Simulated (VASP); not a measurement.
Wanted: the native input for a VASP 6.6.1 run.

* Task: single point
* Functional: PBEsol
* Potentials or basis: VASP PAW PBE potentials, release 64 (Cd, Te)
* Cutoff: 500 eV
* k mesh: 8 × 8 × 8
* Occupations: gaussian, width 0.05 eV
* Spin: no spin polarisation
* Dipole correction: no
* Further INCAR settings: ALGO = Normal; EDIFF = 1e-06; NBANDS = 16

The structure of CdTe lies in POSCAR:

```
CdTe
1.0
    0.0000000000      3.2178757591      3.2178757591
    3.2178757591      0.0000000000      3.2178757591
    3.2178757591      3.2178757591      0.0000000000
Cd Te
1 1
Direct
   -0.0108481006      0.0108481006     -0.0108481006
    0.7595570406      0.7404429594      0.7595570406
```

This cell differs from its parent crystal: atoms displaced along a vibrational mode, the cell strained.

One way to write it, as run:

INCAR

```
SYSTEM = CdTe
PREC = Accurate
ENCUT = 500
EDIFF = 1E-6
ISMEAR = 0
SIGMA = 0.05
LREAL = .False.
LASPH = .True.
NELM = 120
ALGO = Normal
ISIF = 2
LWAVE = .False.
LCHARG = .False.
GGA = PS
NBANDS = 16
GGA_COMPAT = .False.
```

KPOINTS

```
regular mesh
0
Gamma
  8 8 8
  0 0 0
```

Potentials or basis: VASP PAW PBE potentials, release 64 (Cd, Te).

Launch:

```bash
$ cat potpaw_PBE.64/Cd/POTCAR potpaw_PBE.64/Te/POTCAR > POTCAR
$ mpirun -np 1 vasp_std > vasp.out
```

It gave:

| Property | Result |
| --- | --- |
| Pressure | 1.6 GPa |
| Largest force | 0.636 eV/Å |
| Band gap on the k mesh | 0.66 eV |

Caveat: the cell differs from its parent crystal (atoms displaced along a vibrational mode, the cell strained); the PAW data sets were made with another functional, which shifts forces and pressure a little; spin-orbit coupling is left out, which moves the levels of the heavy elements.

Wall time 33 s on 1 thread of Intel(R) Xeon(R) 6975P-C (Granite Rapids), with other jobs on the host, peak memory 0.27 GiB.
